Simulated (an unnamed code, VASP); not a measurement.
**PtSe2 in VASP and in the unnamed code**

POSCAR

```
PtSe2
1.0
    3.9244045078      0.0000000000      0.0000000000
   -1.9622022539      3.3986339985      0.0000000000
    0.0000000000      0.0000000000      5.5542073620
Pt Se
1 2
Direct
    0.0000000000      0.0000000000      0.0000000000
    0.3333333333      0.6666666667      0.2181860956
    0.6666666667      0.3333333333      0.7818139044
```

INCAR.step1

```
SYSTEM = PtSe2
  PREC = Accurate
  ENCUT = 520
  EDIFF = 1E-5
  ISMEAR = 0
  SIGMA = 0.01
  LREAL = .False.
  LASPH = .True.
  NELM = 100
  ALGO = Normal
  ISIF = 2
  LWAVE = .True.
  LCHARG = .False.
  NBANDS = 18
  GGA = PE
  LUSENCCL = .False.
```

INCAR.step2

```
SYSTEM = PtSe2
  PREC = Accurate
  ENCUT = 520
  EDIFF = 1E-6
  ISMEAR = 0
  SIGMA = 0.01
  LREAL = .False.
  LASPH = .True.
  NELM = 100
  ALGO = Normal
  ISIF = 2
  LWAVE = .False.
  LCHARG = .False.
  GGA = PE
  LHFCALC = .True.
  HFSCREEN = 0.2079
  PRECFOCK = Normal
  NBANDS = 18
  ISTART = 1
  LUSENCCL = .False.
```

File KPOINTS:

```
Automatic mesh
0
Gamma
  6 6 4
  0 0 0
```

Input for the unnamed code:

```yaml
crystal:
  lattice:
    - [3.9244045078, 0.0, 0.0]
    - [-1.9622022539, 3.3986339985, 0.0]
    - [0.0, 0.0, 5.554207362]
  atoms:
    - { symbol: Pt, position: [0.0, 0.0, 0.0] }
    - { symbol: Se, position: [0.3333333333, 0.6666666667, 0.2181860956] }
    - { symbol: Se, position: [0.6666666667, 0.3333333333, 0.7818139044] }
kpoints:
  mp_grid: { grid: [6, 6, 4] }
  band_path:
    path:
      - [0.0, 0.0, 0.0]
      - [0.5, 0.0, 0.0]
      - [0.3333333333, 0.3333333333, 0.0]
      - [0.0, 0.0, 0.5]
      - [0.5, 0.0, 0.5]
      - [0.3333333333, 0.3333333333, 0.5]
      - [0.3, 0.3, 0.0]
      - [0.0, 0.25, 0.3333333333]
    npoints: 1
hamiltonian:
  xc: hse06
scf:
  occupations: { method: fixed }
  n_extra_bands: 4
output:
  forces: true
  stress: true
  eigenvalues: true
```

Change from the starting cell: hydrostatic strain +5.2%.

Alike in both runs: task single point; functional HSE06; k mesh 6 × 6 × 4; no spin polarisation.

```csv
,VASP,unnamed code
version,VASP 6.6.1,unnamed code
potentials or method,"VASP PAW PBE potentials, release 64 (Pt, Se)","plane waves, PAW"
plane-wave cutoff (eV),520,420
occupations,"gaussian, width 0.01 eV",fixed
valence electrons in the cell,22,50
```

```csv
,VASP,unnamed code,unnamed code less VASP
gap on the k mesh at the Fermi level (eV),0.64,0.66,+0.016
pressure (GPa),-7.8,-7.7,+0.14
"traceless stress, the component that is largest in VASP (GPa)",6.06,6.00,-0.058
rms of the force components (eV/Å),0.143,0.138,-0.0057
```

Atom by atom the forces differ by 0.006 eV/Å (rms over components). VASP's potentials hold 22 valence electrons a cell and the unnamed code's 50, so a difference there can come from the potentials and not from the codes. The unnamed code's warnings: stress exchange threshold loose, stress scf threshold loose.

Spin-orbit coupling is off throughout.
